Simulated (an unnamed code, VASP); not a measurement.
# One calculation of N, two programs

```
CELL_PARAMETERS angstrom
5.64900 0.00000 0.00000
0.00000 5.64900 0.00000
0.00000 0.00000 5.64900
ATOMIC_POSITIONS crystal
N 0.03000 0.03000 0.03000
N 0.47000 0.97000 0.53000
N 0.53000 0.47000 0.97000
N 0.97000 0.53000 0.47000
```

Alike in both runs: task relaxation of cell and atoms; functional PBE; k mesh 8 × 8 × 8; occupations gaussian, width 0.1 eV; no spin polarisation.

|  | VASP | unnamed code |
| --- | --- | --- |
| version | VASP 6.6.1 | unnamed code |
| potentials or method | VASP PAW PBE potentials, release 64 (N), cutoff 600 eV | scalar-relativistic, plane waves, PAW |
| valence electrons in the cell | 20 | 20 |

```tsv
	VASP	unnamed code	unnamed code less VASP
gap on the k mesh at the Fermi level, each at its own relaxed structure (eV)	none	none	-
relaxed volume (Å³/atom)	7.68	7.68	-0.003
relaxed cell length with the largest relative difference (Å)	3.132	3.132	-0.0004
```

A gap of «none» marks a metal or a gap that the smearing closes.

Noted on VASP's run: the volume moved by over 15 %.

Time and hardware:

|  | VASP | unnamed code |
| --- | --- | --- |
| wall time | not given | 159 s |
| run on | 1 core | 2 threads |
| processor | Intel Xeon 6975P-C (Granite Rapids) | Arm Neoverse N1 |
| launch command | `mpirun -np 1 vasp_std > vasp.out` | `dft run input.yaml --threads 2 --pin off --max-ram 4096MiB --backend cpu --events-out ev --progress --plain --runs-dir out` |

Each time is that of a single run on a shared host, so it is rough. The unnamed code's time covers its whole relaxation, of 15 steps. The unnamed code was a development build. These times show the scale of the cost.
